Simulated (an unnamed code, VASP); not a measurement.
Y in VASP and in the unnamed code

The input INCAR:

```
SYSTEM = Y
  ALGO = Normal
  EDIFF = 1E-8
  ENCUT = 520
  GGA = CA
  ISIF = 2
  ISMEAR = -1
  LASPH = .True.
  LCHARG = .False.
  LEFG = .True.
  LREAL = .False.
  LWAVE = .False.
  NBANDS = 12
  NELM = 60
  PREC = Accurate
  SIGMA = 0.05
```

The input KPOINTS:

```
k-points
0
Gamma
  13 13 13
  0 0 0
```

File POSCAR:

```
Y
1.0
    0.0000000000      2.4850000000      2.4601500000
    2.4850000000      0.0000000000      2.4601500000
    2.4850000000      2.4850000000      0.0000000000
Y
1
Direct
    0.0000000000      0.0000000000      0.0000000000
```

Input for the unnamed code:

```yaml
crystal:
  lattice:
    - [0.0, 2.485, 2.46015]
    - [2.485, 0.0, 2.46015]
    - [2.485, 2.485, 0.0]
  atoms:
    - { symbol: "Y", position: [0.0, 0.0, 0.0] }
kpoints:
  mp_grid: { grid: [13, 13, 13] }
scf:
  occupations: { method: fermi_dirac, width: 0.05 }
hamiltonian:
  xc: lda
  pseudopotentials: { kind: all_electron, datasets: crystal }
output:
  forces: true
  stress: true
  eigenvalues: true
  efg: { contact_densities: true }
```

Change from the starting cell: zz strain of -1 %, crystal datasets.

Alike in both runs: task electric field gradients; functional LDA; k mesh 13 × 13 × 13; occupations fermi-dirac, width 0.05 eV; no spin polarisation.

|  | VASP | unnamed code |
| --- | --- | --- |
| version | VASP 6.6.1 | unnamed code |
| potentials or method | VASP PAW LDA potentials, release 64 (Y_sv), cutoff 520 eV | all-electron PAW with datasets made for the crystal, scalar-relativistic |

The unnamed code gave:

```
pressure (GPa)                                                : -1.3
traceless stress, the component that is largest in VASP (GPa) : 0.22
size of Vzz on the site where it differs most (V/Å²)          : 0.9
```

Task: Which values does VASP return?

Result: Pressure (GPa): -1.5; traceless stress, the component that is largest in VASP (GPa): 0.22; size of Vzz on the site where it differs most (V/Å²): 0.8.

LDA's correlation is that of Perdew and Zunger in VASP and of Perdew and Wang (1992) in the unnamed code. The unnamed code ran all-electron here, and VASP with PAW potentials.

Run times:

|  | VASP | unnamed code |
| --- | --- | --- |
| wall time | not given | 7.7 s |
| run on | 1 core | 1 thread |
| processor | AMD EPYC 9R45 (Zen 5) | Arm Neoverse V2 |
| launch command | `mpirun -np 1 vasp_std > vasp.out` | `dft run input.yaml --threads 1 --pin off --max-ram 3072MiB --backend cpu --events-out ev --progress --plain --runs-dir out` |

Each run was timed once on a shared host, so it is rough. A run may also have computed things that aren't shown. The unnamed code was a development build. These times show the scale of the cost.
